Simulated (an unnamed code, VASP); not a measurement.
## C: VASP and the unnamed code over several settings

```xyz
2
Lattice="0.0000 1.7714 1.7714 1.7714 0.0000 1.7714 1.7714 1.7714 0.0000" Properties=species:S:1:pos:R:3 pbc="T T T"
C     2.6571    2.6571    2.6571
C     1.7714    1.7714    1.7714
```

Single points on this cell with VASP 6.6.1 and the unnamed code. Each row is one pair of runs. Alike in all rows: spin: off; smearing: fermi-dirac, width 0.05 eV.

| level | k mesh | VASP's potentials, cutoff | unnamed code's potentials, cutoff | gap on the k mesh at the Fermi level (eV), VASP | gap on the k mesh at the Fermi level (eV), the unnamed code | least direct gap on the mesh (eV), VASP | least direct gap on the mesh (eV), the unnamed code |
| --- | --- | --- | --- | --- | --- | --- | --- |
| PBEsol-based screened hybrid | 7 × 7 × 7 | VASP PAW PBE potentials, release 64 (C), 520 eV | unnamed-code PAW, 420 eV | 5.38 | 5.39 | 7.00 | 7.01 |
| r2SCAN+rVV10 | 13 × 13 × 13 | VASP PAW PBE potentials, release 64 (C_h), 1430 eV | unnamed-code PAW, 500 eV | 4.38 | 4.38 | 5.93 | 5.93 |
| r2SCAN+D4 | 13 × 13 × 13 | VASP PAW PBE potentials, release 64 (C_h), 1430 eV | unnamed-code PAW, 500 eV | 4.41 | 4.41 | 5.94 | 5.94 |
| PBE-based screened hybrid | 7 × 7 × 7 | VASP PAW PBE potentials, release 64 (C_h), 1000 eV | unnamed-code PAW, 420 eV | 5.22 | 5.23 | 6.82 | 6.81 |
| B3LYP | 7 × 7 × 7 | VASP PAW PBE potentials, release 64 (C_h), 1000 eV | unnamed-code PAW, 420 eV | 6.20 | 6.18 | 7.53 | 7.50 |

Gap on the k mesh at the fermi level (eV): the two programs differ by at most 0.023; least direct gap on the mesh (eV): the two programs differ by at most 0.028.

The k mesh is coarse in some rows, so the values compare programs but aren't converged. Noted on the unnamed code's runs: odd divisions of the mesh miss points on the zone boundary, where band edges often lie, so the gap on the mesh can be too wide.

Wall times: r2SCAN+D4 single point in the unnamed code, 1.1 s on 2 threads; B3LYP single point in the unnamed code, 4.1 s on 2 threads. Between them, the runs used 1 to 2 threads of various AMD EPYC, Arm Neoverse and Intel Xeon processors. The times give a sense of scale, and aren't a controlled comparison. The hosts were shared, and the unnamed code was a development build.
